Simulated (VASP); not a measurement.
# HfB2 (P6/mmm) in VASP: notebook, part 2 of 2

VASP 6.6.1. Earlier steps stand in the parts before.

**3. Relaxation of cell and atoms, LDA**

This run uses another cell than the first one, of 9.93 Å³/atom.

INCAR reads:

```
ALGO = Normal ; EDIFF = 1E-7
EDIFFG = -0.01 ; ENCUT = 500
GGA_COMPAT = False ; IBRION = 2
ISIF = 3 ; ISMEAR = 0
LASPH = True ; LCHARG = False
LREAL = False ; LWAVE = False
NELM = 120 ; NELMIN = 4
NSW = 80 ; PREC = Accurate
SIGMA = 0.05
```

KPOINTS reads:

```
k-points
0
Gamma
  8 8 7
```

POSCAR reads:

```
HfB2
1.0
    3.1500000000      0.0000000000      0.0000000000
   -1.5750000000      2.7279800219      0.0000000000
    0.0000000000      0.0000000000      3.4650000000
Hf B
1 2
Direct
    0.0000000000      0.0000000000      0.0000000000
    0.3333333333      0.6666666667      0.5000000000
    0.6666666667      0.3333333333      0.5000000000
```

Potentials or basis: VASP PAW LDA potentials, release 64 (Hf_pv, B).

Command:

```
$ cat potpaw_LDA.64/Hf_pv/POTCAR potpaw_LDA.64/B/POTCAR > POTCAR
$ mpirun -np 1 vasp_std > vasp.out
```

OUTCAR:

```text
EDIFF = 1E-7
   EDIFFG = -0.01
   ENCUT = 500
   IBRION = 2
   ISIF = 3
   ISMEAR = 0
   LASPH = True
   LREAL = False
   NELM = 120
   NELMIN = 4
   NSW = 80
   PREC = Accurate

 ion  position               nearest neighbor table
   1  0.000  0.000  0.000-   2 2.51   3 2.51   2 2.51   3 2.51   2 2.51   2 2.51   3 2.51   3 2.51
                             3 2.51   3 2.51   2 2.51   2 2.51
   2  0.333  0.667  0.500-   3 1.82   3 1.82   3 1.82   1 2.51   1 2.51   1 2.51   1 2.51   1 2.51
                             1 2.51
   3  0.667  0.333  0.500-   2 1.82   2 1.82   2 1.82   1 2.51   1 2.51   1 2.51   1 2.51   1 2.51
                             1 2.51

  LATTYP: Found a hexagonal cell.
 ALAT       =     3.1500000000
 C/A-ratio  =     1.1000000000

  Lattice vectors:

 A1 = (   3.1500000000,   0.0000000000,   0.0000000000)
 A2 = (  -1.5750000000,   2.7279800219,   0.0000000000)
 A3 = (   0.0000000000,   0.0000000000,   3.4650000000)

Analysis of symmetry for initial positions (statically):
=====================================================================
 Subroutine PRICEL returns:
 Original cell was already a primitive cell.

 Routine SETGRP: Setting up the symmetry group for a
 hexagonal supercell.

 Subroutine GETGRP returns: Found 24 space group operations
 (whereof 24 operations were pure point group operations)
 out of a pool of 24 trial point group operations.

The static configuration has the point symmetry D_6h.

Analysis of symmetry for dynamics (positions and initial velocities):
=====================================================================
 Subroutine PRICEL returns:
 Original cell was already a primitive cell.

 Routine SETGRP: Setting up the symmetry group for a
 hexagonal supercell.

 Subroutine GETGRP returns: Found 24 space group operations
 (whereof 24 operations were pure point group operations)
 out of a pool of 24 trial point group operations.

The dynamic configuration has the point symmetry D_6h.

 Subroutine INISYM returns: Found 24 space group operations
 (whereof 24 operations are pure point group operations),
 and found     1 'primitive' translations

----------------------------------------------------------------------------------------

                                     Primitive cell

  volume of cell :      29.7752

  direct lattice vectors                    reciprocal lattice vectors
     3.150000000  0.000000000  0.000000000     0.317460317  0.183285800  0.000000000
    -1.575000000  2.727980022  0.000000000     0.000000000  0.366571599  0.000000000
     0.000000000  0.000000000  3.465000000     0.000000000  0.000000000  0.288600289

  length of vectors
     3.150000000  3.150000000  3.465000000     0.366571599  0.366571599  0.288600289

  position of ions in fractional coordinates (direct lattice)
     0.000000000  0.000000000  0.000000000
     0.333333333  0.666666667  0.500000000
     0.666666667  0.333333333  0.500000000

  ion indices of the primitive-cell ions
   primitive index   ion index
                 1           1
                 2           2
                 3           3

----------------------------------------------------------------------------------------
[... 63 lines left out ...]
   ICHARG =      2    charge: 1-file 2-atom 10-const
   ISPIN  =      1    spin polarized calculation?
   LNONCOLLINEAR =      F non collinear calculations
   LSORBIT =      F    spin-orbit coupling
   LASPH  =      T    aspherical Exc in radial PAW
   ENCUT  =  500.0 eV  36.75 Ry    6.06 a.u.   5.74  5.74  6.32*2*pi/ulx,y,z
   NELM   =    120;   NELMIN=  4; NELMDL= -5     # of ELM steps
   EDIFF  = 0.1E-06   stopping-criterion for ELM
   LREAL  =      F    real-space projection
   EDIFFG = -.1E-01   stopping-criterion for IOM
   NSW    =     80    number of steps for IOM
   IBRION =      2    ionic relax: 0-MD 1-quasi-New 2-CG
   NFREE  =      1    steps in history (QN), initial steepest desc. (CG)
   ISIF   =      3    stress and relaxation
   ISYM   =      2    0-nonsym 1-usesym 2-fastsym
   POTIM  = 0.5000    time-step for ionic-motion
   TEBEG  =    0.0;   TEEND  =   0.0 temperature during run
   PSTRESS=    0.0 pullay stress
   NELECT =      16.0000    total number of electrons
   NUPDOWN=      -1.0000    fix difference up-down
   EMIN   =  10.00;   EMAX   =-10.00  energy-range for DOS
   EFERMI =   0.00;   METHOD = LEGACY
   ISMEAR =     0;   SIGMA  =   0.05  broadening in eV -4-tet -1-fermi 0-gaus
   EFERMI_NEDOS =   21; number of points for ismear=-14 and -15
   IALGO  =     38    algorithm
   IMIX   =      4    mixing-type and parameters
     AMIX     =   0.40;   BMIX     =  1.00
     AMIX_MAG =   1.60;   BMIX_MAG =  1.00
  volume/ion in A,a.u.               =       9.93        66.98
  Fermi-wavevector in a.u.,A,eV,Ry     =   1.330954  2.515139 24.101898  1.771440
  Thomas-Fermi vector in A             =   2.460002
   LORBIT       =      0    0 simple, 1 ext, 2 COOP (PROOUT), +10 PAW based schemes
   GGA     = CA    functional components
   LHFCALC =     F    Hartree Fock is set to
   AEXX    =    0.0000 exact exchange contribution
   IVDW    =     0    specifies the selected vdW correction
   LEPSILON=     F    determine dielectric tensor
   LRPA    =     F    only Hartree local field effects (RPA)
 conjugate gradient relaxation of ions
 non-spin polarized calculation
 Gauss-broadening in eV      SIGMA  =   0.05
  energy-cutoff  :      500.00
  volume of cell :       29.78
 maximum number of plane-waves:       772
 NGX is ok and might be reduce to    24

--------------------------------------- Ionic step        1  -------------------------------------------

 number of electron      15.9999999 magnetization

 Free energy of the ion-electron system (eV)
  ---------------------------------------------------
  ext. energy  EPLUGINS =         0.00000000
  ---------------------------------------------------
  free energy    TOTEN  =       -28.91191430 eV

  energy without entropy =      -28.91119984  energy(sigma->0) =      -28.91155707

------------------------ aborting loop because EDIFF is reached ----------------------------------------

  FORCE on cell =-STRESS in cart. coord.  units (eV):
  Direction    XX          YY          ZZ          XY          YZ          ZX
  --------------------------------------------------------------------------------------
  -------------------------------------------------------------------------------------
  Total       -2.0480909     -2.0480909     -1.6677324      0.0000000      0.0000000     -0.0000000
  in kB     -110.2058972   -110.2058972    -89.7391512      0.0000000      0.0000000     -0.0000000
  external PRESSURE =    -103.3836486 kB  Pullay stress =       0.0000000 kB
[... 98 lines left out ...]
--------------------------------------- Ionic step        4  -------------------------------------------

 number of electron      16.0000000 magnetization

 Free energy of the ion-electron system (eV)
  ---------------------------------------------------
  ext. energy  EPLUGINS =         0.00000000
  ---------------------------------------------------
  free energy    TOTEN  =       -28.95120262 eV

  energy without entropy =      -28.95050766  energy(sigma->0) =      -28.95085514

 E-fermi :   8.2012     XC(G=0): -12.9007

 val. band max:        7.7841591262   @ k =   0.1250   0.0000   0.4286
 cond. band min:       8.2165486519   @ k =   0.3750   0.1250   0.0000
 fundamental gap:      0.4323895257
 Fermi energy:         8.2012120334

 k-point     1 :       0.0000    0.0000    0.0000
  band No.  band energies     occupation
      1     -22.3948      2.00000
      2     -21.8320      2.00000
      3     -21.8320      2.00000
      4      -5.8058      2.00000
      5       4.8879      2.00000
      6       4.9689      2.00000
      7       4.9689      2.00000
      8       5.3395      2.00000
      9      12.0997      0.00000
     10      12.0997      0.00000
     11      12.8178      0.00000
     12      12.8178      0.00000
[... 331 lines left out ...]
 k-point    24 :       0.3750    0.0000    0.2857
  band No.  band energies     occupation
      1     -22.5563      2.00000
      2     -22.4435      2.00000
      3     -21.9846      2.00000
      4      -2.6728      2.00000
      5       0.3765      2.00000
      6       3.6440      2.00000
      7       3.9549      2.00000
      8       5.2374      2.00000
      9       9.8362      0.00000
     10      12.1271      0.00000
     11      13.8132      0.00000
     12      14.3480      0.00000

 [... further k-points ...]

------------------------ aborting loop because EDIFF is reached ----------------------------------------

  FORCE on cell =-STRESS in cart. coord.  units (eV):
  Direction    XX          YY          ZZ          XY          YZ          ZX
  --------------------------------------------------------------------------------------
  -------------------------------------------------------------------------------------
  Total        0.0057091      0.0057091      0.0287474      0.0000000      0.0000000     -0.0000000
  in kB        0.3198293      0.3198293      1.6104508      0.0000000      0.0000000     -0.0000000
  external PRESSURE =       0.7500364 kB  Pullay stress =       0.0000000 kB
[... 18 lines left out ...]
  FREE ENERGIE OF THE ION-ELECTRON SYSTEM (eV)
  ---------------------------------------------------
  free  energy   TOTEN  =       -28.9512026161 eV

  energy  without entropy=      -28.9505076627  energy(sigma->0) =      -28.95085514

 reached required accuracy - stopping structural energy minimisation
```

OSZICAR:

```text
N       E                     dE             d eps       ncg     rms          rms(c)
DAV:   1     0.255194997723E+02    0.25519E+02   -0.81695E+03   960   0.122E+03
DAV:   2    -0.297127473428E+02   -0.55232E+02   -0.51985E+02  1196   0.239E+02
DAV:   3    -0.313581565257E+02   -0.16454E+01   -0.16248E+01  1248   0.317E+01
[... 34 lines left out ...]
DAV:   2    -0.289512088420E+02    0.21512E-04   -0.31599E-05   992   0.558E-02    0.444E-02
DAV:   3    -0.289512029404E+02    0.59016E-05   -0.16805E-05  1136   0.367E-02    0.380E-02
DAV:   4    -0.289512027809E+02    0.15947E-06   -0.25743E-07  1048   0.512E-03    0.292E-02
DAV:   5    -0.289512026154E+02    0.16553E-06   -0.36477E-07  1072   0.393E-03    0.429E-03
DAV:   6    -0.289512026161E+02   -0.68553E-09   -0.15157E-08   524   0.101E-03
   4 F= -.28951203E+02 E0= -.28950855E+02  d E =-.392883E-01
```

CONTCAR:

```text
HfB2
   1.00000000000000
     3.1052183209035302    0.0000000000000000   -0.0000000000000000
    -1.5526091604517651    2.6891979501792296    0.0000000000000000
     0.0000000000000000    0.0000000000000000    3.4248883819487350
  Hf              B
     1     2
Direct
     0.0000000000000000    0.0000000000000000    1.0000000000000000
     0.3333333332999970    0.6666666667000030    0.5000000000000000
     0.6666666667000030    0.3333333332999970    0.5000000000000000

  0.00000000E+00  0.00000000E+00  0.00000000E+00
  0.00000000E+00  0.00000000E+00  0.00000000E+00
  0.00000000E+00  0.00000000E+00  0.00000000E+00
```

It took 38 s on 1 thread of Intel Xeon 8481C, shared host; peak memory 0.15 GiB.

Results:

* Free energy: -28.9512 eV
* Relaxed volume: 9.53 Å³/atom
* Relaxed cell: a = 3.105 Å, b = 3.105 Å, c = 3.425 Å, α = 90.00°, β = 90.00°, γ = 120.00°
* Space group after relaxing (to 0.1 Å): P6/mmm (No. 191)
* Energy gained by relaxing: 13.1 meV/atom
* Ionic steps: 4
* Pressure after relaxing: 0.1 GPa
* Band gap on the k mesh: zero (bands 8 and 9 overlap by 0.36 eV)

Stress tensor (GPa, compression positive):
```
0.03 0.00 0.00
0.00 0.03 0.00
0.00 0.00 0.16
```

The path:
```csv
step,energy change (eV),largest force (eV/Å),pressure (GPa),volume (Å³)
1,0.0000,0.0000,-10.34,29.78
2,0.0369,0.0000,16.80,27.10
3,-0.0393,0.0000,-0.15,28.62
4,-0.0393,0.0000,0.08,28.60
```

Final structure:
```yaml
crystal:
  lattice:
    - [3.10522, 0.00000, 0.00000]
    - [-1.55261, 2.68920, 0.00000]
    - [0.00000, 0.00000, 3.42489]
  atoms:
    - { symbol: Hf, position: [0.00000, 0.00000, 0.00000] }
    - { symbol: B, position: [0.33333, 0.66667, 0.50000] }
    - { symbol: B, position: [0.66667, 0.33333, 0.50000] }
```

Caveat: spin-orbit coupling is left out, which moves the levels of the heavy elements.

The gap in the log of VASP goes by the Fermi energy; the results here count the filled bands.